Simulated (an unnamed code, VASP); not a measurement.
**Two plane-wave programs on Pt**

File POSCAR:

```
Pt
1.0
    2.8296822562      0.0000000000      0.0000000000
   -1.4148411281      2.4505767185      0.0000000000
    0.0000000000      0.0000000000      4.6723306500
Pt
2
Direct
    0.6666666667      0.3333333333      0.7500000000
    0.3333333333      0.6666666667      0.2500000000
```

INCAR.step1

```
PREC     = Accurate       # precision mode
ENCUT    = 520            # plane-wave cutoff, eV
ISMEAR   = 0              # smearing method
SIGMA    = 0.15           # smearing width, eV
LREAL    = False          # projectors in reciprocal space
LASPH    = True           # aspherical terms in the spheres
NELM     = 60             # most SCF steps
NBANDS   = 17             # bands
GGA      = PE             # functional
ALGO     = Normal         # electronic algorithm
EDIFF    = 1E-4           # SCF threshold, eV
LWAVE    = True           # write WAVECAR
LCHARG   = False          # write CHGCAR
```

INCAR.step2

```
PREC     = Accurate       # precision mode
ENCUT    = 520            # plane-wave cutoff, eV
EDIFF    = 1E-6           # SCF threshold, eV
ISMEAR   = 0              # smearing method
SIGMA    = 0.15           # smearing width, eV
LREAL    = False          # projectors in reciprocal space
LASPH    = True           # aspherical terms in the spheres
NELM     = 60             # most SCF steps
ALGO     = Normal         # electronic algorithm
ISIF     = 2              # what is computed and relaxed
LWAVE    = False          # write WAVECAR
LCHARG   = False          # write CHGCAR
METAGGA  = R2SCAN         # meta-GGA
LMIXTAU  = True         
NBANDS   = 17             # bands
ISTART   = 1
```

KPOINTS

```
Automatic mesh
0
Gamma
  18 18 10
```

Input for the unnamed code:

```yaml
crystal:
  lattice:
    - [2.8296822562, 0.0, 0.0]
    - [-1.4148411281, 2.4505767185, 0.0]
    - [0.0, 0.0, 4.67233065]
  atoms:
    - { symbol: Pt, position: [0.6666666667, 0.3333333333, 0.75] }
    - { symbol: Pt, position: [0.3333333333, 0.6666666667, 0.25] }
basis:
  ecutwfc: 500
kpoints:
  mp_grid: { grid: [18, 18, 10] }
hamiltonian:
  xc: r2scan
scf:
  occupations: { method: gaussian, width: 0.15 }
output:
  forces: true
  stress: true
  eigenvalues: true
```

Change from the starting cell: strain +0.025 along x and y, -0.025 along z, atoms carried along.

Alike in both runs: task single point; functional r2SCAN; k mesh 18 × 18 × 10; occupations gaussian, width 0.15 eV; no spin polarisation.

|  | VASP | unnamed code |
| --- | --- | --- |
| version | VASP 6.6.1 | unnamed code |
| potentials or method | VASP PAW PBE potentials, release 64 (Pt) | scalar-relativistic, plane waves, PAW |
| plane-wave cutoff (eV) | 520 | 500 |
| valence electrons in the cell | 20 | 36 |

The unnamed code gave:

* gap on the k mesh at the Fermi level (eV): none
* pressure (GPa): -11.9
* traceless stress, the component that is largest in VASP (GPa): 5.29

Task: What did VASP give for the same quantities?

Result: gap on the k mesh at the Fermi level (eV): none; pressure (GPa): -11.4; traceless stress, the component that is largest in VASP (GPa): 5.20.

VASP's potentials were made for PBE, not for r2SCAN. A gap of «none» marks a metal or a gap that the smearing closes. VASP's potentials hold 20 valence electrons a cell and the unnamed code's 36, so a difference there can come from the potentials and not from the codes.

Neither program's run includes spin-orbit coupling.

Time and hardware:

- unnamed code: 29 s of wall time on 1 thread of an Intel Xeon at 2.5 GHz (Skylake/Cascade Lake), started by `dft run input.yaml --threads 1 --pin off --max-ram 2560MiB --backend cpu --events-out ev --progress --plain --runs-dir out`.

Each run was timed once on a host shared with other jobs, which can slow it. A time includes anything else that the run computed. The unnamed code was a development build. These times show the scale of the cost.
